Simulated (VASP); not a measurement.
Input of a VASP 6.6.1 run:

File INCAR:

```
PREC = Accurate ; ENCUT = 600
EDIFF = 1E-6 ; ISMEAR = 0
SIGMA = 0.1 ; LREAL = False
LASPH = True ; NELM = 200
ALGO = Normal ; ISIF = 2
LWAVE = False ; LCHARG = False
GGA = PE ; NBANDS = 30
GGA_COMPAT = False ; LMAXMIX = 6
```

The input KPOINTS:

```
regular mesh
0
Gamma
  12 12 8
```

Contents of POSCAR:

```
SmO5
1.0
    3.9180477412      0.0000000000      0.0000000000
   -1.9590238706      3.3931288771      0.0000000000
    0.0000000000      0.0000000000      5.7969531662
Sm O
1 5
Direct
    0.0000000000      0.0000000000      0.0000000000
    0.3333333333      0.6666666667      0.0000000000
    0.6666666667      0.3333333333      0.0000000000
    0.5000000000      0.0000000000      0.5000000000
    0.5000000000      0.5000000000      0.5000000000
    0.0000000000      0.5000000000      0.5000000000
```

Potentials or basis: VASP PAW PBE potentials, release 64 (Sm_3, O), 4f in core.

Run with:

```console
$ cat potpaw_PBE.64/Sm_3/POTCAR potpaw_PBE.64/O/POTCAR > POTCAR
$ mpirun -np 1 vasp_std > vasp.out
```

Q: Estimate the band gap on the k mesh.

A: Zero (an odd number of electrons rules out a gap without spin polarisation).

Q: What does it give for the pressure?

A: 0.6 GPa.

Stress tensor (GPa, compression positive):
```
 1.07  0.00  0.00
 0.00  1.07  0.00
 0.00  0.00 -0.25
```

Caveat: spin-orbit coupling is left out, which moves the levels of the heavy elements; the 4f electrons are frozen in the core, so they carry no moment and show no levels; an odd number of electrons without spin polarisation forces a metal; a magnetic or distorted state may lie lower; the run has no spin polarisation. With open d or f shells a metallic result of PBE can be an artefact of self-interaction; +U or a hybrid may open a gap.

The PBE single point behind this (6 atoms in its input) took 2.4 min on one MPI rank of Intel Xeon 6975P-C (Granite Rapids). The host was shared, so the time is rough.
